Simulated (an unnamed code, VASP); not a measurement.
## Two plane-wave programs on BN

```
B N
1.0
     2.50399    0.00000    0.00000
    -1.25200    2.16852    0.00000
     0.00000    0.00000    6.66120
B N
2 2
Direct
  0.26416 0.52832 0.25000
  0.66667 0.33333 0.75000
  0.33333 0.66667 0.75000
  0.66667 0.33333 0.25000
```

Alike in both runs: task single point; functional PBE; k mesh 12 × 12 × 4; occupations gaussian, width 0.05 eV; no spin polarisation.

|  | VASP | unnamed code |
| --- | --- | --- |
| version | VASP 6.6.1 | unnamed code |
| potentials or method | VASP PAW PBE potentials, release 64 (B, N) | scalar-relativistic, plane waves, PAW |
| plane-wave cutoff (eV) | 520 | 420 |
| valence electrons in the cell | 16 | 16 |

VASP gave:

| Item | Value |
| --- | --- |
| gap on the k mesh at the Fermi level (eV) | 2.05 |
| least direct gap on the mesh (eV) | 3.45 |
| pressure (GPa) | 15.0 |
| traceless stress, the component that is largest in VASP (GPa) | 19.22 |
| rms of the force components (eV/Å) | 2.616 |

**Question.** Which values does the unnamed code return?

**Answer.** gap on the k mesh at the Fermi level (eV): 2.06; least direct gap on the mesh (eV): 3.46; pressure (GPa): 15.1; traceless stress, the component that is largest in VASP (GPa): 19.26; rms of the force components (eV/Å): 2.628.

Atom by atom the forces differ by 0.012 eV/Å (rms over components).

Cost of the runs:

- unnamed code: 7 s of wall time on 1 thread of an AMD EPYC 7R43 (Zen 3), started by `dft run input.yaml --threads 1 --pin off --max-ram 2560MiB --backend cpu --events-out ev --progress --plain --runs-dir out`.

Each time is that of a single run on a shared host, so it is rough. A time includes anything else that the run computed. The unnamed code was a development build. These times show the scale of the cost.
